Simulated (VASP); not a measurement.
# BP in VASP: single point with PBE+D3(BJ)

Aim: the single point of BP with PBE+D3(BJ).

Everything below comes from runs of VASP 6.6.1. Logs are shortened: lines on timing, memory, paths and dates and some standing lists are left out, and cuts for length are marked.

### Step 1. The cell of the first run

The cell holds a slab with vacuum, 2 atoms: a = 3.233 Å, b = 3.233 Å, c = 22.780 Å, α = 90.00°, β = 90.00°, γ = 120.00°.

### Step 2. Single point, PBE+D3(BJ)

File INCAR:

```
SYSTEM = BP
ALGO     = Normal         ! electronic algorithm
DIPOL    = 0.5 0.5 0.322
EDIFF    = 1E-6           ! SCF threshold, eV
ENCUT    = 420            ! plane-wave cutoff, eV
GGA      = PE             ! functional
GGA_COMPAT= .False.      
IDIPOL   = 3            
ISIF     = 2              ! what is computed and relaxed
ISMEAR   = 0              ! smearing method
IVDW     = 12             ! dispersion correction
LASPH    = .True.         ! aspherical terms in the spheres
LCHARG   = .True.         ! write CHGCAR
LDIPOL   = .True.       
LELF     = .True.         ! ELF
LREAL    = .False.        ! projectors in reciprocal space
LVACPOTAV= .True.       
LVHAR    = .True.       
LWAVE    = .False.        ! write WAVECAR
NBANDS   = 11             ! bands
NELM     = 120            ! most SCF steps
NELMDL   = -8           
PREC     = Accurate       ! precision mode
SIGMA    = 0.04           ! smearing width, eV
```

File KPOINTS:

```
k-points
0
Gamma
  12 12 1
  0 0 0
```

File POSCAR:

```
BP
1.0
    3.2329762939      0.0000000000      0.0000000000
   -1.6164881469      2.7998396003      0.0000000000
    0.0000000000      0.0000000000     22.7800000000
B P
1 1
Direct
    0.3333333333      0.6666666667      0.3216248947
    0.6666666667      0.3333333333      0.3216504136
```

Potentials or basis: VASP PAW PBE potentials, release 64 (B, P).

Run with:

```bash
cat potpaw_PBE.64/B/POTCAR potpaw_PBE.64/P/POTCAR > POTCAR
mpirun -np 1 vasp_std > vasp.out
```

OUTCAR:

```text
SYSTEM = BP
   EDIFF = 1E-6
   ENCUT = 420
   GGA = PE
   ISIF = 2
   ISMEAR = 0
   IVDW = 12
   LASPH = .True.
   LREAL = .False.
   NELM = 120
   NELMDL = -8
   PREC = Accurate
 IVDW          = 12

 ion  position               nearest neighbor table
   1  0.333  0.667  0.322-   2 1.87   2 1.87   2 1.87
   2  0.667  0.333  0.322-   1 1.87   1 1.87   1 1.87

  LATTYP: Found a hexagonal cell.
 ALAT       =     3.2329762939
 C/A-ratio  =     7.0461388916

  Lattice vectors:

 A1 = (   3.2329762939,   0.0000000000,   0.0000000000)
 A2 = (  -1.6164881469,   2.7998396003,   0.0000000000)
 A3 = (   0.0000000000,   0.0000000000,  22.7800000000)

Analysis of symmetry for initial positions (statically):
=====================================================================
 Subroutine PRICEL returns:
 Original cell was already a primitive cell.

 Routine SETGRP: Setting up the symmetry group for a
 hexagonal supercell.

 Subroutine GETGRP returns: Found  6 space group operations
 (whereof  6 operations were pure point group operations)
 out of a pool of 24 trial point group operations.

The static configuration has the point symmetry C_3v.

Analysis of symmetry for dynamics (positions and initial velocities):
=====================================================================
 Subroutine PRICEL returns:
 Original cell was already a primitive cell.

 Routine SETGRP: Setting up the symmetry group for a
 hexagonal supercell.

 Subroutine GETGRP returns: Found  6 space group operations
 (whereof  6 operations were pure point group operations)
 out of a pool of 24 trial point group operations.

The dynamic configuration has the point symmetry C_3v.

 Subroutine INISYM returns: Found  6 space group operations
 (whereof  6 operations are pure point group operations),
 and found     1 'primitive' translations

----------------------------------------------------------------------------------------

                                     Primitive cell

  volume of cell :     206.2003

  direct lattice vectors                    reciprocal lattice vectors
     3.232976294  0.000000000  0.000000000     0.309312506  0.178581659  0.000000000
    -1.616488147  2.799839600  0.000000000     0.000000000  0.357163317  0.000000000
     0.000000000  0.000000000 22.780000000     0.000000000  0.000000000  0.043898156

  length of vectors
     3.232976294  3.232976294 22.780000000     0.357163317  0.357163317  0.043898156

  position of ions in fractional coordinates (direct lattice)
     0.333333333  0.666666667  0.321624895
     0.666666667  0.333333333  0.321650414

  ion indices of the primitive-cell ions
   primitive index   ion index
                 1           1
                 2           2

----------------------------------------------------------------------------------------

 KPOINTS: k-points

Automatic generation of k-mesh.
 Grid dimensions read from file:
 generate k-points for:   12   12    1

 Generating k-lattice:

  Cartesian coordinates                     Fractional coordinates (reciprocal lattice)
     0.025776042  0.014881805  0.000000000     0.083333333  0.000000000  0.000000000
     0.000000000  0.029763610  0.000000000     0.000000000  0.083333333  0.000000000
     0.000000000  0.000000000  0.043898156     0.000000000  0.000000000  1.000000000

  Length of vectors
     0.029763610  0.029763610  0.043898156

  Shift w.r.t. Gamma in fractional coordinates (k-lattice)
     0.000000000  0.000000000  0.000000000

 Subroutine IBZKPT returns following result:
 ===========================================

 Found     19 irreducible k-points:

 Following reciprocal coordinates:
            Coordinates               Weight
  0.000000  0.000000  0.000000      1.000000
  0.083333  0.000000  0.000000      6.000000
  0.166667  0.000000  0.000000      6.000000
  0.250000  0.000000  0.000000      6.000000
  0.333333  0.000000  0.000000      6.000000
  0.416667  0.000000  0.000000      6.000000
[... 11 lines left out ...]
  0.333333  0.250000  0.000000     12.000000
  0.333333  0.333333  0.000000      2.000000
   k-points           NKPTS =     19   k-points in BZ     NKDIM =     19   number of bands    NBANDS=     11
   number of dos      NEDOS =    301   number of ions     NIONS =      2
   total plane-waves  NPLWV =  92160
   dimension x,y,z NGX =    24 NGY =   24 NGZ =  160
   dimension x,y,z NGXF=    48 NGYF=   48 NGZF=  320
   ions per type =               1   1
   NGX,Y,Z   is equivalent  to a cutoff of  12.34, 12.34, 11.68 a.u.
   NGXF,Y,Z  is equivalent  to a cutoff of  24.68, 24.68, 23.35 a.u.
 SYSTEM =  BP
   PREC   = accura    normal or accurate (medium, high low for compatibility)
   ISTART =      0    job   : 0-new  1-cont  2-samecut
   ICHARG =      2    charge: 1-file 2-atom 10-const
   ISPIN  =      1    spin polarized calculation?
   LNONCOLLINEAR =      F non collinear calculations
   LSORBIT =      F    spin-orbit coupling
   LASPH  =      T    aspherical Exc in radial PAW
   ENCUT  =  420.0 eV  30.87 Ry    5.56 a.u.   5.40  5.40 38.07*2*pi/ulx,y,z
   NELM   =    120;   NELMIN=  2; NELMDL= -8     # of ELM steps
   EDIFF  = 0.1E-05   stopping-criterion for ELM
   LREAL  =      F    real-space projection
   EDIFFG = 0.1E-04   stopping-criterion for IOM
   NSW    =      0    number of steps for IOM
   IBRION =     -1    ionic relax: 0-MD 1-quasi-New 2-CG
   NFREE  =      0    steps in history (QN), initial steepest desc. (CG)
   ISIF   =      2    stress and relaxation
   ISYM   =      2    0-nonsym 1-usesym 2-fastsym
   POTIM  = 0.5000    time-step for ionic-motion
   TEBEG  =    0.0;   TEEND  =   0.0 temperature during run
   PSTRESS=    0.0 pullay stress
   NELECT =       8.0000    total number of electrons
   NUPDOWN=      -1.0000    fix difference up-down
   EMIN   =  10.00;   EMAX   =-10.00  energy-range for DOS
   EFERMI =   0.00;   METHOD = LEGACY
   ISMEAR =     0;   SIGMA  =   0.04  broadening in eV -4-tet -1-fermi 0-gaus
   EFERMI_NEDOS =   21; number of points for ismear=-14 and -15
   IALGO  =     38    algorithm
   IMIX   =      4    mixing-type and parameters
     AMIX     =   0.40;   BMIX     =  1.00
     AMIX_MAG =   1.60;   BMIX_MAG =  1.00
  volume/ion in A,a.u.               =     103.10       695.75
  Fermi-wavevector in a.u.,A,eV,Ry     =   0.554211  1.047307  4.179025  0.307150
  Thomas-Fermi vector in A             =   1.587418
   LORBIT       =      0    0 simple, 1 ext, 2 COOP (PROOUT), +10 PAW based schemes
   GGA     = PE    functional components
   LHFCALC =     F    Hartree Fock is set to
   AEXX    =    0.0000 exact exchange contribution
   IVDW    =    12    specifies the selected vdW correction
   LEPSILON=     F    determine dielectric tensor
   LRPA    =     F    only Hartree local field effects (RPA)
 non-spin polarized calculation
 Gauss-broadening in eV      SIGMA  =   0.04
  energy-cutoff  :      420.00
  volume of cell :      206.20
 maximum number of plane-waves:      4109
 NGX is ok and might be reduce to    24
   NGX = 11   NGY = 11   NGZ = 77

 dipolmoment           0.000000      0.000000      0.000000 electrons x Angstroem

 number of electron       7.9999999 magnetization

 dipolmoment           0.000000      0.000000     -0.000010 electrons x Angstroem

 Free energy of the ion-electron system (eV)
  ---------------------------------------------------
  ext. energy  EPLUGINS =         0.00000000
  ---------------------------------------------------
  free energy    TOTEN  =       -12.16715215 eV

  energy without entropy =      -12.16715215  energy(sigma->0) =      -12.16715215

 E-fermi :  -3.5474     XC(G=0):  -1.8813

 val. band max:       -3.7612271774   @ k =   0.3333   0.3333   0.0000
 cond. band min:      -2.8353319012   @ k =   0.3333   0.3333   0.0000
 fundamental gap:      0.9258952762
 Fermi energy:        -3.5474284227

 k-point     1 :       0.0000    0.0000    0.0000
  band No.  band energies     occupation
      1     -17.3310      2.00000
      2      -7.8131      2.00000
      3      -5.4100      2.00000
      4      -5.4100      2.00000
      5       0.0485      0.00000
      6       0.8596      0.00000
      7       0.8596      0.00000
      8       1.1703      0.00000
      9       1.4497      0.00000
     10       1.6622      0.00000
     11       2.1796      0.00000

 k-point     2 :       0.0833    0.0000    0.0000
  band No.  band energies     occupation
      1     -17.2271      2.00000
      2      -7.7004      2.00000
      3      -5.9463      2.00000
      4      -5.6102      2.00000
      5       0.1617      0.00000
      6       0.6656      0.00000
      7       1.2829      0.00000
      8       1.3006      0.00000
      9       1.6043      0.00000
     10       2.1606      0.00000
     11       2.3107      0.00000

 k-point     3 :       0.1667    0.0000    0.0000
  band No.  band energies     occupation
      1     -16.9180      2.00000
      2      -7.3652      2.00000
      3      -7.2019      2.00000
      4      -6.0735      2.00000
      5       0.1569      0.00000
      6       0.6314      0.00000
      7       1.6889      0.00000
      8       2.0073      0.00000
      9       2.4104      0.00000
     10       2.6914      0.00000
     11       2.9095      0.00000
[... 197 lines left out ...]
 k-point    18 :       0.3333    0.2500    0.0000
  band No.  band energies     occupation
      1     -14.2208      2.00000
      2     -11.5367      2.00000
      3      -9.5104      2.00000
      4      -4.2345      2.00000
      5      -2.3966      0.00000
      6       2.6294      0.00000
      7       3.0046      0.00000
      8       4.2485      0.00000
      9       5.2571      0.00000
     10       6.1459      0.00000
     11       6.3830      0.00000

 k-point    19 :       0.3333    0.3333    0.0000
  band No.  band energies     occupation
      1     -13.9745      2.00000
      2     -11.6121      2.00000
      3      -9.9219      2.00000
      4      -3.7612      2.00000
      5      -2.8353      0.00000
      6       2.6579      0.00000
      7       3.4635      0.00000
      8       4.6860      0.00000
      9       5.7022      0.00000
     10       6.7744      0.00000
     11       6.8551      0.00000

------------------------ aborting loop because EDIFF is reached ----------------------------------------

 Edisp (eV)   -0.25277

 E8    (eV) :    -0.0995

  FORCE on cell =-STRESS in cart. coord.  units (eV):
  Direction    XX          YY          ZZ          XY          YZ          ZX
  --------------------------------------------------------------------------------------
  -------------------------------------------------------------------------------------
  Total      -0.90441    -0.90441    -0.00483    -0.00000    -0.00000     0.00000
  in kB      -7.02725    -7.02725    -0.03754    -0.00000    -0.00000     0.00000
  external pressure =       -4.70 kB  Pullay stress =        0.00 kB

 VOLUME and BASIS-vectors are now :
 -----------------------------------------------------------------------------
  energy-cutoff  :      420.00
  volume of cell :      206.20
      direct lattice vectors                 reciprocal lattice vectors
     3.232976294  0.000000000  0.000000000     0.309312506  0.178581659  0.000000000
    -1.616488147  2.799839600  0.000000000     0.000000000  0.357163317  0.000000000
     0.000000000  0.000000000 22.780000000     0.000000000  0.000000000  0.043898156

 POSITION                                       TOTAL-FORCE (eV/Angst)
 -----------------------------------------------------------------------------------
     -0.00000      1.86656      7.32662        -0.000000      0.000000      0.001640
      1.61649      0.93328      7.32720         0.000000     -0.000000     -0.001640
 -----------------------------------------------------------------------------------
    total drift:                               -0.000000      0.000000     -0.000065

  FREE ENERGIE OF THE ION-ELECTRON SYSTEM (eV)
  ---------------------------------------------------
  free  energy   TOTEN  =       -12.4199238009 eV

  energy  without entropy=      -12.4199238009  energy(sigma->0) =      -12.41992380

 vacuum level on the upper side and lower side of the slab         1.400         1.400
```

Run time: 54 s. Hardware: 1 thread of Intel Xeon 8481C, shared host; peak memory 0.29 GiB.

Results:

| Property | Result |
| --- | --- |
| Free energy | -12.4199 eV |
| Band gap on the k mesh | 0.93 eV |
| Dispersion energy per atom | -0.126 eV |
